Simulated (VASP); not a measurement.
Here is a VASP 6.6.1 calculation.

File INCAR:

```
SYSTEM = BN
PREC     = Accurate       ! precision mode
ENCUT    = 600            ! plane-wave cutoff, eV
EDIFF    = 1E-8           ! SCF threshold, eV
ISMEAR   = 0              ! smearing method
SIGMA    = 0.01           ! smearing width, eV
LREAL    = .FALSE.        ! projectors in reciprocal space
LASPH    = .TRUE.         ! aspherical terms in the spheres
NELM     = 100            ! most SCF steps
ALGO     = Normal         ! electronic algorithm
ISIF     = 3              ! what is computed and relaxed
LWAVE    = .FALSE.        ! write WAVECAR
LCHARG   = .FALSE.        ! write CHGCAR
GGA      = PE             ! functional
NBANDS   = 11             ! bands
IBRION   = 6              ! ionic algorithm
NFREE    = 2            
POTIM    = 0.015          ! step
NSW      = 1              ! ionic steps
```

File KPOINTS:

```
regular mesh
0
G
  12 12 12
  0 0 0
```

File POSCAR:

```
BN
1.0
    0.0000000000      1.7639667607      1.7639667607
    1.7639667607      0.0000000000      1.7639667607
    1.7639667607      1.7639667607      0.0000000000
B N
1 1
Direct
    0.0000000000      0.0000000000      0.0000000000
    0.7500000000      0.7500000000      0.7500000000
```

Potentials or basis: VASP PAW PBE potentials, release 64 (B, N).

Run with:

```sh
$ cat potpaw_PBE.64/B/POTCAR potpaw_PBE.64/N/POTCAR > POTCAR
$ mpirun -np 1 vasp_std > vasp.out
```

Question: What does it give for the elastic constants C11, C12, C44?

Answer: 935, 278, 532 GPa.

Question: Estimate the Voigt bulk modulus.

Answer: 497 GPa.

Question: What does it give for the highest phonon frequency at Γ, LO-TO splitting left out?

Answer: 1135 cm⁻¹.

Elastic tensor in Voigt notation (GPa, in the Cartesian axes of the cell as first typed):
```
935 278 278   0   0   0
278 935 278   0   0   0
278 278 935   0   0   0
  0   0   0 532   0   0
  0   0   0   0 532   0
  0   0   0   0   0 532
```

On the elastic constants: the cell is under a pressure of 35.2 GPa, the mean of the first three numbers on the first "in kB" line of OUTCAR. VASP's IBRION = 6 tables leave the pressure out of the nine constants of the upper-left block (C11, C12, …, C33). This is a convention, and it matters only for a stressed cell: the moduli and the test of stability need the slopes of stress against strain, which include it. So 35.2 GPa was added to those nine, and the others, such as C44, are unchanged. That makes C11 935 GPa in place of 899, and the Voigt bulk modulus 497 GPa in place of 462.

Caveat: the cell is under stress, which shifts elastic constants.

The PBE elastic-constant run behind this (2 atoms in its input) took 4.1 min of wall time on one MPI rank of Intel Xeon Platinum 8488C (Sapphire Rapids). The host was shared with other jobs, which can slow a run.
